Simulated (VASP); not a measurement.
# H5CF in VASP: further runs

H5CF is run at these levels: PBE; tasks: single point.

Everything below comes from runs of VASP 6.6.1. Logs are shortened: lines on timing, memory, paths and dates and some standing lists are left out, and cuts for length are marked.

## Step 1: The cell of the first run

The cell holds an amorphous packing of atoms, 28 atoms: a = 7.294 Å, b = 7.294 Å, c = 7.294 Å, α = 90.00°, β = 90.00°, γ = 90.00°.

## Step 2: Single point, PBE

File INCAR:

```
PREC = Accurate
ENCUT = 520
EDIFF = 1E-6
ISMEAR = -1
SIGMA = 0.02
LREAL = Auto
LASPH = True
NELM = 80
ALGO = Normal
ISIF = 2
LWAVE = False
LCHARG = False
GGA = PE
NBANDS = 52
```

File KPOINTS:

```
regular mesh
0
Gamma
  1 1 1
```

File POSCAR:

```
H5CF
1.0
    7.2936330000      0.0000000000      0.0000000000
    0.0000000000      7.2936330000      0.0000000000
    0.0000000000      0.0000000000      7.2936330000
F H C
4 20 4
Direct
    0.6725043610      0.5137083262      0.8016581037
    0.3644959926      0.3881604682      0.6572033443
    0.3104625637      0.0483435347      0.7251393099
    0.4260702451      0.7759507505      0.0528680289
    0.6688710551      0.6410522712      0.8213465087
    0.4876033658      0.4115507320      0.6887514082
    0.3460278300      0.1560676278      0.6572856079
    0.3570511431      0.8851007447      0.0643986337
    0.6250245934      0.1287012933      0.2694816150
    0.5575959196      0.3437381618      0.1952387788
    0.3742716421      0.1747688703      0.2237705133
    0.5400326559      0.1415481146      0.0438190405
    0.7354359617      0.6741222104      0.3665662914
    0.9599468468      0.6376657559      0.3121215449
    0.8498782431      0.8760380458      0.3006183612
    0.7865353247      0.6843365988      0.1415618252
   -0.1103702366      0.2182862779     -0.0699651326
    0.1284270815      0.1961710988     -0.0740508879
    0.0251452191      0.2590615678      0.1357074040
    0.0402679981      0.4144847979     -0.0530188453
    0.7939527530      1.0234817134      0.6619609185
    0.7851368447      0.7942818072      0.6415047206
    0.5754882375      0.9041584626      0.7194082839
    0.7727424728      0.9054609685      0.8786019258
    0.5252252204      0.1968154965      0.1894666211
    0.8391565630      0.7234529075      0.2719769421
    0.0177552120      0.2685081632     -0.0129976378
    0.7340786135      0.9032672743      0.7302944911
```

Potentials or basis: VASP PAW PBE potentials, release 64 (F, H, C).

Launch:

```console
$ cat potpaw_PBE.64/F/POTCAR potpaw_PBE.64/H/POTCAR potpaw_PBE.64/C/POTCAR > POTCAR
$ mpirun -np 1 vasp_gam > vasp.out
```

OUTCAR:

```text
PREC = Accurate
   ENCUT = 520
   EDIFF = 1E-6
   ISMEAR = -1
   LREAL = Auto
   LASPH = True
   NELM = 80
   ISIF = 2
   GGA = PE

 ion  position               nearest neighbor table
   1  0.673  0.514  0.802-   5 0.94
   2  0.364  0.388  0.657-   6 0.94
   3  0.310  0.048  0.725-   7 0.96
   4  0.426  0.776  0.053-   8 0.95
   5  0.669  0.641  0.821-   1 0.94
   6  0.488  0.412  0.689-   2 0.94
[... 16 lines left out ...]
  23  0.575  0.904  0.719-  28 1.16
  24  0.773  0.905  0.879-  28 1.12
  25  0.525  0.197  0.189-   9 1.06  10 1.10  11 1.14  12 1.14
  26  0.839  0.723  0.272-  16 1.06  13 1.09  14 1.12  15 1.14
  27  0.018  0.269  0.987-  18 1.06  17 1.09  19 1.09  20 1.12
  28  0.734  0.903  0.730-  22 1.09  21 1.10  24 1.12  23 1.16

  LATTYP: Found a simple cubic cell.
 ALAT       =     7.2936330000

  Lattice vectors:

 A1 = (   7.2936330000,   0.0000000000,   0.0000000000)
 A2 = (   0.0000000000,   7.2936330000,   0.0000000000)
 A3 = (   0.0000000000,   0.0000000000,   7.2936330000)

Analysis of symmetry for initial positions (statically):
=====================================================================
 Subroutine PRICEL returns:
 Original cell was already a primitive cell.

 Routine SETGRP: Setting up the symmetry group for a
 simple cubic supercell.

 Subroutine GETGRP returns: Found  1 space group operations
 (whereof  1 operations were pure point group operations)
 out of a pool of 48 trial point group operations.

The static configuration has the point symmetry C_1 .

Analysis of symmetry for dynamics (positions and initial velocities):
=====================================================================
 Subroutine PRICEL returns:
 Original cell was already a primitive cell.

 Routine SETGRP: Setting up the symmetry group for a
 simple cubic supercell.

 Subroutine GETGRP returns: Found  1 space group operations
 (whereof  1 operations were pure point group operations)
 out of a pool of 48 trial point group operations.

The dynamic configuration has the point symmetry C_1 .

 Subroutine INISYM returns: Found  1 space group operations
 (whereof  1 operations are pure point group operations),
 and found     1 'primitive' translations

----------------------------------------------------------------------------------------

                                     Primitive cell

  volume of cell :     388.0000

  direct lattice vectors                    reciprocal lattice vectors
     7.293633000  0.000000000  0.000000000     0.137105884  0.000000000  0.000000000
     0.000000000  7.293633000  0.000000000     0.000000000  0.137105884  0.000000000
     0.000000000  0.000000000  7.293633000     0.000000000  0.000000000  0.137105884

  length of vectors
     7.293633000  7.293633000  7.293633000     0.137105884  0.137105884  0.137105884

  position of ions in fractional coordinates (direct lattice)
     0.672504361  0.513708326  0.801658104
     0.364495993  0.388160468  0.657203344
     0.310462564  0.048343535  0.725139310
     0.426070245  0.775950751  0.052868029
     0.668871055  0.641052271  0.821346509
     0.487603366  0.411550732  0.688751408
[... 20 lines left out ...]
     0.017755212  0.268508163  0.987002362
     0.734078614  0.903267274  0.730294491

  ion indices of the primitive-cell ions
   primitive index   ion index
                 1           1
                 2           2
                 3           3
                 4           4
                 5           5
                 6           6
[... 20 lines left out ...]
                27          27
                28          28

----------------------------------------------------------------------------------------

 KPOINTS: regular mesh

Automatic generation of k-mesh.
 Grid dimensions read from file:
 generate k-points for:    1    1    1

 Generating k-lattice:

  Cartesian coordinates                     Fractional coordinates (reciprocal lattice)
     0.137105884  0.000000000  0.000000000     1.000000000  0.000000000  0.000000000
     0.000000000  0.137105884  0.000000000     0.000000000  1.000000000  0.000000000
     0.000000000  0.000000000  0.137105884     0.000000000  0.000000000  1.000000000

  Length of vectors
     0.137105884  0.137105884  0.137105884

  Shift w.r.t. Gamma in fractional coordinates (k-lattice)
     0.000000000  0.000000000  0.000000000

 Subroutine IBZKPT returns following result:
 ===========================================

 Found      1 irreducible k-points:

 Following reciprocal coordinates:
            Coordinates               Weight
  0.000000  0.000000  0.000000      1.000000
   k-points           NKPTS =      1   k-points in BZ     NKDIM =      1   number of bands    NBANDS=     52
   number of dos      NEDOS =    301   number of ions     NIONS =     28
   total plane-waves  NPLWV = 157464
   dimension x,y,z NGX =    54 NGY =   54 NGZ =   54
   dimension x,y,z NGXF=   108 NGYF=  108 NGZF=  108
   ions per type =               4  20   4
   NGX,Y,Z   is equivalent  to a cutoff of  12.31, 12.31, 12.31 a.u.
   NGXF,Y,Z  is equivalent  to a cutoff of  24.62, 24.62, 24.62 a.u.
 SYSTEM =  unknown system
   PREC   = accura    normal or accurate (medium, high low for compatibility)
   ISTART =      0    job   : 0-new  1-cont  2-samecut
   ICHARG =      2    charge: 1-file 2-atom 10-const
   ISPIN  =      1    spin polarized calculation?
   LNONCOLLINEAR =      F non collinear calculations
   LSORBIT =      F    spin-orbit coupling
   LASPH  =      T    aspherical Exc in radial PAW
   ENCUT  =  520.0 eV  38.22 Ry    6.18 a.u.  13.56 13.56 13.56*2*pi/ulx,y,z
   NELM   =     80;   NELMIN=  2; NELMDL= -5     # of ELM steps
   EDIFF  = 0.1E-05   stopping-criterion for ELM
   LREAL  =      T    real-space projection
   EDIFFG = 0.1E-04   stopping-criterion for IOM
   NSW    =      0    number of steps for IOM
   IBRION =     -1    ionic relax: 0-MD 1-quasi-New 2-CG
   NFREE  =      0    steps in history (QN), initial steepest desc. (CG)
   ISIF   =      2    stress and relaxation
   ISYM   =      2    0-nonsym 1-usesym 2-fastsym
   POTIM  = 0.5000    time-step for ionic-motion
   TEBEG  =    0.0;   TEEND  =   0.0 temperature during run
   PSTRESS=    0.0 pullay stress
   NELECT =      64.0000    total number of electrons
   NUPDOWN=      -1.0000    fix difference up-down
   EMIN   =  10.00;   EMAX   =-10.00  energy-range for DOS
   EFERMI =   0.00;   METHOD = LEGACY
   ISMEAR =    -1;   SIGMA  =   0.02  broadening in eV -4-tet -1-fermi 0-gaus
   EFERMI_NEDOS =   21; number of points for ismear=-14 and -15
   IALGO  =     38    algorithm
   IMIX   =      4    mixing-type and parameters
     AMIX     =   0.40;   BMIX     =  1.00
     AMIX_MAG =   1.60;   BMIX_MAG =  1.00
  volume/ion in A,a.u.               =      13.86        93.51
  Fermi-wavevector in a.u.,A,eV,Ry     =   0.897823  1.696640 10.967477  0.806087
  Thomas-Fermi vector in A             =   2.020456
   LORBIT       =      0    0 simple, 1 ext, 2 COOP (PROOUT), +10 PAW based schemes
   GGA     = PE    functional components
[... 5 lines left out ...]
 non-spin polarized calculation
  energy-cutoff  :      520.00
  volume of cell :      388.00
 maximum number of plane-waves:      5198
 NGX is ok and might be reduce to    54
   NGX = 27   NGY = 27   NGZ = 27

 number of electron      64.0000008 magnetization

 Free energy of the ion-electron system (eV)
  ---------------------------------------------------
  ext. energy  EPLUGINS =         0.00000000
  ---------------------------------------------------
  free energy    TOTEN  =      -127.91169577 eV

  energy without entropy =     -127.91169577  energy(sigma->0) =     -127.91169577

 E-fermi :  -5.9009     XC(G=0):  -5.5352

 val. band max:       -6.4308861234   @ k =   0.0000   0.0000   0.0000
 cond. band min:       0.2089339549   @ k =   0.0000   0.0000   0.0000
 fundamental gap:      6.6398200783
 Fermi energy:        -5.9008625222

 k-point     1 :       0.0000    0.0000    0.0000
  band No.  band energies     occupation
      1     -28.6288      2.00000
      2     -28.2820      2.00000
      3     -27.7778      2.00000
      4     -27.2702      2.00000
      5     -15.3480      2.00000
      6     -15.0226      2.00000
[... 36 lines left out ...]
     43       4.3712      0.00000
     44       4.6173      0.00000
 [bands above 44 left out]

------------------------ aborting loop because EDIFF is reached ----------------------------------------

  FORCE on cell =-STRESS in cart. coord.  units (eV):
  Direction    XX          YY          ZZ          XY          YZ          ZX
  --------------------------------------------------------------------------------------
  -------------------------------------------------------------------------------------
  Total       -1.0033731      0.0973459     -0.1021500     -1.1743007     -1.0201012     -0.0804047
  in kB       -4.1432517      0.4019727     -0.4218106     -4.8490670     -4.2123276     -0.3320172
  external PRESSURE =      -1.3876965 kB  Pullay stress =       0.0000000 kB

 VOLUME and BASIS-vectors are now :
 -----------------------------------------------------------------------------
  energy-cutoff  :      520.00
  volume of cell :      388.00
      direct lattice vectors                 reciprocal lattice vectors
     7.293633000  0.000000000  0.000000000     0.137105884  0.000000000  0.000000000
     0.000000000  7.293633000  0.000000000     0.000000000  0.137105884  0.000000000
     0.000000000  0.000000000  7.293633000     0.000000000  0.000000000  0.137105884

 POSITION                                       TOTAL-FORCE (eV/Angst)
 -----------------------------------------------------------------------------------
      4.90500      3.74680      5.84700        -0.111425     -0.812351     -0.083217
      2.65850      2.83110      4.79340        -0.456289     -0.341755     -0.476541
      2.26440      0.35260      5.28890         0.144039      0.056058     -0.438589
      3.10760      5.65950      0.38560        -0.193918      0.135426      0.045557
      4.87850      4.67560      5.99060        -0.063591      0.580049     -0.031731
      3.55640      3.00170      5.02350         0.651965      0.544538      0.433693
[... 20 lines left out ...]
      0.12950      1.95840      7.19883        -0.077913      1.391304     -0.118031
      5.35410      6.58810      5.32650        -1.636515      0.453817     -0.003139
 -----------------------------------------------------------------------------------
    total drift:                               -0.002090     -0.007465      0.002145

  FREE ENERGIE OF THE ION-ELECTRON SYSTEM (eV)
  ---------------------------------------------------
  free  energy   TOTEN  =      -127.9116957666 eV

  energy  without entropy=     -127.9116957666  energy(sigma->0) =     -127.91169577
```

Wall time 44 s (1 thread of Intel Xeon Platinum 8259CL at 2.50GHz (Skylake/Cascade Lake), shared host); peak memory 0.37 GiB.

What came out:

```yaml
Free_energy: -127.9117 eV
Pressure: -0.1 GPa
Largest_force: 2.635 eV/Å
Band_gap_on_the_k_mesh: 6.64 eV
```

Forces in eV/Å, atoms in the order of the input:
```
F   -0.111 -0.812 -0.083
F   -0.456 -0.342 -0.477
F    0.144  0.056 -0.439
F   -0.194  0.135  0.046
H   -0.064  0.580 -0.032
H    0.652  0.545  0.434
H   -0.347 -0.108  0.528
H    0.185 -0.207 -0.126
H    0.459 -0.926  1.073
H   -0.226 -0.046 -0.269
H    1.365  0.103  0.280
H    0.058  0.733  1.006
H   -0.534 -0.049  0.362
H   -0.154  0.854 -0.487
H    0.310 -1.203 -0.586
H    0.012  0.110 -1.102
H   -0.259  0.030  0.126
H    0.816 -0.761 -0.359
H   -0.190 -0.109  0.276
H   -0.324 -0.476  0.208
H   -0.295  0.256  0.290
H    0.281 -0.516  0.455
H    1.702  0.221  0.054
H    0.110 -0.304 -0.808
C   -1.680  0.189 -2.022
C    0.454  0.203  1.773
C   -0.078  1.391 -0.118
C   -1.637  0.454 -0.003
```

Stress tensor (GPa, compression positive):
```
-0.41 -0.48 -0.03
-0.48  0.04 -0.42
-0.03 -0.42 -0.04
```

Levels at points of the mesh, in eV from the valence-band top:
```csv
k point,band 29,band 30,band 31,band 32,band 33,band 34,band 35,band 36
"(0.00, 0.00, 0.00)",-0.40,-0.31,-0.28,0.00,6.64,8.45,9.03,9.37
```

Caveat: the k points lie up to 0.86 Å⁻¹ apart.

[end of part 1 of 3]
